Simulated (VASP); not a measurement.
# Al3Cu (P1) in VASP: single point with PBEsol

Aim: the single point of Al3Cu with PBEsol.

Everything below comes from runs of VASP 6.6.1. Logs are shortened: lines on timing, memory, paths and dates and some standing lists are left out, and cuts for length are marked.

## 1. The cell of the first run

The typed cell holds 4 atoms: a = 3.869 Å, b = 3.927 Å, c = 3.934 Å, α = 91.31°, β = 90.25°, γ = 90.65°.

## 2. Single point, PBEsol

Contents of INCAR:

```
SYSTEM = Al3Cu
PREC = Accurate ; ENCUT = 820
EDIFF = 1E-6 ; ISMEAR = 0
SIGMA = 0.1 ; LREAL = .False.
LASPH = .True. ; NELM = 120
ALGO = Normal ; ISIF = 2
LWAVE = .False. ; LCHARG = .False.
GGA = PS ; NBANDS = 22
GGA_COMPAT = .False.
```

Contents of KPOINTS:

```
Automatic mesh
0
Gamma
  1 1 1
  0 0 0
```

Contents of POSCAR:

```
Al3Cu
1.0
    3.8687943887     -0.0221393567     -0.0087373263
   -0.0221393567      3.9265649210     -0.0449389254
   -0.0087373263     -0.0449389254      3.9340516021
Al Cu
3 1
Direct
    0.0125637624      0.5008512595      0.4883486808
    0.4677572800      0.0317699440      0.5258916122
    0.5151490406      0.5124241363     -0.0170429540
    0.0135910931     -0.0192305510      0.0022093981
```

Potentials or basis: VASP PAW PBE potentials, release 64 (Al, Cu_sv_GW).

Command:

```
$ cat potpaw_PBE.64/Al/POTCAR potpaw_PBE.64/Cu_sv_GW/POTCAR > POTCAR
$ mpirun -np 1 vasp_gam > vasp.out
```

OUTCAR:

```text
SYSTEM = Al3Cu
   PREC = Accurate
   ENCUT = 820
   EDIFF = 1E-6
   ISMEAR = 0
   LREAL = .False.
   LASPH = .True.
   NELM = 120
   ISIF = 2
   GGA = PS

 ion  position               nearest neighbor table
   1  0.013  0.501  0.488-   2 2.57   2 2.71   4 2.72   4 2.73   3 2.74   3 2.74   3 2.76   4 2.77
                             3 2.79   2 2.79   4 2.91   2 2.98
   2  0.468  0.032  0.526-   1 2.57   3 2.58   4 2.58   4 2.70   1 2.71   3 2.76   1 2.79   4 2.83
                             3 2.89   3 2.93   4 2.96   1 2.98
   3  0.515  0.512  0.983-   2 2.58   4 2.65   4 2.69   1 2.74   1 2.74   2 2.76   1 2.76   1 2.79
                             4 2.84   4 2.86   2 2.89   2 2.93
   4  0.014  0.981  0.002-   2 2.58   3 2.65   3 2.69   2 2.70   1 2.72   1 2.73   1 2.77   2 2.83
                             3 2.84   3 2.86   1 2.91   2 2.96

  LATTYP: Found a triclinic cell.
 ALAT       =     3.9343179658
 B/A-ratio  =     1.4289305037
 C/A-ratio  =     2.9717489617
 COS(alpha) =     0.0001804621
 COS(beta)  =     0.6591144148
 COS(gamma) =     0.7157862474

  Lattice vectors:

 A1 = (   0.0087373263,   0.0449389254,  -3.9340516021)
 A2 = (  -0.0134020304,   3.9715038464,  -3.9789905275)
 A3 = (   3.9305477547,  -7.7853913479,  -7.7869626797)

Analysis of symmetry for initial positions (statically):
=====================================================================
 Subroutine PRICEL returns:
 Original cell was already a primitive cell.

 Routine SETGRP: Setting up the symmetry group for a
 triclinic supercell.

 Subroutine GETGRP returns: Found  1 space group operations
 (whereof  1 operations were pure point group operations)
 out of a pool of  2 trial point group operations.

The static configuration has the point symmetry C_1 .

Analysis of symmetry for dynamics (positions and initial velocities):
=====================================================================
 Subroutine PRICEL returns:
 Original cell was already a primitive cell.

 Routine SETGRP: Setting up the symmetry group for a
 triclinic supercell.

 Subroutine GETGRP returns: Found  1 space group operations
 (whereof  1 operations were pure point group operations)
 out of a pool of  2 trial point group operations.

The dynamic configuration has the point symmetry C_1 .

[... 72 lines left out ...]
   ISPIN  =      1    spin polarized calculation?
   LNONCOLLINEAR =      F non collinear calculations
   LSORBIT =      F    spin-orbit coupling
   LASPH  =      T    aspherical Exc in radial PAW
   ENCUT  =  820.0 eV  60.27 Ry    7.76 a.u.   9.03  9.17  9.19*2*pi/ulx,y,z
   NELM   =    120;   NELMIN=  2; NELMDL= -5     # of ELM steps
   EDIFF  = 0.1E-05   stopping-criterion for ELM
   LREAL  =      F    real-space projection
   EDIFFG = 0.1E-04   stopping-criterion for IOM
   NSW    =      0    number of steps for IOM
   IBRION =     -1    ionic relax: 0-MD 1-quasi-New 2-CG
   NFREE  =      0    steps in history (QN), initial steepest desc. (CG)
   ISIF   =      2    stress and relaxation
   ISYM   =      2    0-nonsym 1-usesym 2-fastsym
   POTIM  = 0.5000    time-step for ionic-motion
   TEBEG  =    0.0;   TEEND  =   0.0 temperature during run
   PSTRESS=    0.0 pullay stress
   NELECT =      28.0000    total number of electrons
   NUPDOWN=      -1.0000    fix difference up-down
   EMIN   =  10.00;   EMAX   =-10.00  energy-range for DOS
   EFERMI =   0.00;   METHOD = LEGACY
   ISMEAR =     0;   SIGMA  =   0.10  broadening in eV -4-tet -1-fermi 0-gaus
   EFERMI_NEDOS =   21; number of points for ismear=-14 and -15
   IALGO  =     38    algorithm
   IMIX   =      4    mixing-type and parameters
     AMIX     =   0.40;   BMIX     =  1.00
     AMIX_MAG =   1.60;   BMIX_MAG =  1.00
  volume/ion in A,a.u.               =      14.94       100.81
  Fermi-wavevector in a.u.,A,eV,Ry     =   1.271576  2.402931 21.999341  1.616906
  Thomas-Fermi vector in A             =   2.404502
   LORBIT       =      0    0 simple, 1 ext, 2 COOP (PROOUT), +10 PAW based schemes
   GGA     = PS    functional components
   LHFCALC =     F    Hartree Fock is set to
   AEXX    =    0.0000 exact exchange contribution
   IVDW    =     0    specifies the selected vdW correction
   LEPSILON=     F    determine dielectric tensor
   LRPA    =     F    only Hartree local field effects (RPA)
 non-spin polarized calculation
 Gauss-broadening in eV      SIGMA  =   0.10
  energy-cutoff  :      820.00
  volume of cell :       59.75
 maximum number of plane-waves:      1588
   NGX = 19   NGY = 19   NGZ = 19

 number of electron      28.0000001 magnetization

 Free energy of the ion-electron system (eV)
  ---------------------------------------------------
  ext. energy  EPLUGINS =         0.00000000
  ---------------------------------------------------
  free energy    TOTEN  =        -9.72208720 eV

  energy without entropy =       -9.68533507  energy(sigma->0) =       -9.70371114

 E-fermi :   8.0504     XC(G=0): -11.0048

 val. band max:        7.9444431552   @ k =   0.0000   0.0000   0.0000
 cond. band min:       8.1562691425   @ k =   0.0000   0.0000   0.0000
 fundamental gap:      0.2118259873
 Fermi energy:         8.0503561485

 k-point     1 :       0.0000    0.0000    0.0000
  band No.  band energies     occupation
      1    -106.3274      2.00000
      2     -63.8269      2.00000
      3     -63.8084      2.00000
      4     -63.7357      2.00000
      5      -2.9000      2.00000
      6       2.8453      2.00000
[... 14 lines left out ...]
     21      15.3173      0.00000
     22      15.4658      0.00000

------------------------ aborting loop because EDIFF is reached ----------------------------------------

  FORCE on cell =-STRESS in cart. coord.  units (eV):
  Direction    XX          YY          ZZ          XY          YZ          ZX
  --------------------------------------------------------------------------------------
  -------------------------------------------------------------------------------------
  Total       -7.5262165      1.7991027      1.8961043      0.2306675      1.7260214      0.1087525
  in kB     -201.8049933     48.2404285     50.8413900      6.1850263     46.2808540      2.9160479
  external PRESSURE =     -34.2410583 kB  Pullay stress =       0.0000000 kB

 VOLUME and BASIS-vectors are now :
 -----------------------------------------------------------------------------
  energy-cutoff  :      820.00
  volume of cell :       59.75
      direct lattice vectors                 reciprocal lattice vectors
     3.868794389 -0.022139357 -0.008737326     0.258488169  0.001464209  0.000590815
    -0.022139357  3.926564921 -0.044938925     0.001464209  0.254717123  0.002912902
    -0.008737326 -0.044938925  3.934051602     0.000590815  0.002912902  0.254225457

 POSITION                                       TOTAL-FORCE (eV/Angst)
 -----------------------------------------------------------------------------------
      0.03325      1.94440      1.89857        -0.431480      0.120690     -0.004728
      1.80436      0.09076      2.06337         0.939912     -0.556219     -0.464703
      1.97307      1.95649      3.83947        -0.098146     -0.078687      0.319435
      0.03085      3.85065     -0.03550        -0.410287      0.514216      0.149996
 -----------------------------------------------------------------------------------
    total drift:                               -0.000428     -0.000221      0.000525

  FREE ENERGIE OF THE ION-ELECTRON SYSTEM (eV)
  ---------------------------------------------------
  free  energy   TOTEN  =        -9.7220872031 eV

  energy  without entropy=       -9.6853350714  energy(sigma->0) =       -9.70371114
```

OSZICAR:

```text
N       E                     dE             d eps       ncg     rms          rms(c)
DAV:   1     0.364125189939E+03    0.36413E+03   -0.21082E+04    58   0.324E+03
DAV:   2     0.271778222156E+02   -0.33695E+03   -0.31375E+03    64   0.100E+03
DAV:   3    -0.152258472270E+02   -0.42404E+02   -0.42248E+02    72   0.238E+02
DAV:   4    -0.164799526774E+02   -0.12541E+01   -0.12538E+01    60   0.353E+01
DAV:   5    -0.165045553843E+02   -0.24603E-01   -0.24524E-01    56   0.482E+00    0.258E+01
DAV:   6    -0.334443003919E+02   -0.16940E+02   -0.46914E+02    72   0.880E+02    0.288E+01
DAV:   7    -0.116596396109E+02    0.21785E+02   -0.62845E+01    72   0.291E+02    0.101E+01
DAV:   8    -0.986030937302E+01    0.17993E+01   -0.50602E+00    72   0.721E+01    0.244E+00
DAV:   9    -0.972946002323E+01    0.13085E+00   -0.31957E-01    72   0.112E+01    0.614E-01
DAV:  10    -0.972458660857E+01    0.48734E-02   -0.10638E-02    60   0.131E+00    0.359E-01
DAV:  11    -0.972261609735E+01    0.19705E-02   -0.12106E-03    72   0.720E-01    0.156E-01
DAV:  12    -0.972220228279E+01    0.41381E-03   -0.16903E-03    72   0.136E+00    0.804E-02
DAV:  13    -0.972211733040E+01    0.84952E-04   -0.77135E-05    72   0.208E-01    0.412E-02
DAV:  14    -0.972208972123E+01    0.27609E-04   -0.89143E-05    72   0.360E-01    0.146E-02
DAV:  15    -0.972208757381E+01    0.21474E-05   -0.95908E-06    72   0.118E-01    0.598E-03
DAV:  16    -0.972208720307E+01    0.37074E-06   -0.71215E-07    28   0.322E-02
   1 F= -.97220872E+01 E0= -.97037111E+01  d E =-.367521E-01
```

stdout:

```text
POSCAR found type information on POSCAR AlCu
 POSCAR found :  2 types and       4 ions
 scaLAPACK will be used
 -----------------------------------------------------------------------------
|                                                                             |
|                                                                             |
|     You enforced a specific xc type in the INCAR file but a different       |
|     I HOPE YOU KNOW WHAT YOU ARE DOING!                                     |
|                                                                             |
 -----------------------------------------------------------------------------

 LDA part: xc-table for (Slater+PW92), standard interpolation
 POSCAR, INCAR and KPOINTS ok, starting setup
 FFT: planning ... GRIDC
 FFT: planning ... GRID_SOFT
 FFT: planning ... GRID
 WAVECAR not read
 entering main loop
```

It took 6.1 s on 1 thread of Intel Xeon 6975P-C (Granite Rapids), shared host; peak memory 0.22 GiB.

Results:

* Free energy: -9.7221 eV
* Pressure: -3.4 GPa
* Largest force: 1.187 eV/Å

Forces in eV/Å, atoms in the order of the input:
```
Al  -0.431  0.121 -0.005
Al   0.940 -0.556 -0.465
Al  -0.098 -0.079  0.319
Cu  -0.410  0.514  0.150
```

Levels at points of the mesh, in eV from the Fermi level:
```csv
k point,band 12,band 13,band 14,band 15,band 16,band 17
"(0.00, 0.00, 0.00)",-2.18,-1.95,-0.11,0.11,0.42,6.12
```

Caveat: the k points lie up to 1.62 Å⁻¹ apart, too coarse for converged energies, forces and pressures; the PAW data sets were made with another functional, which shifts forces and pressure a little.
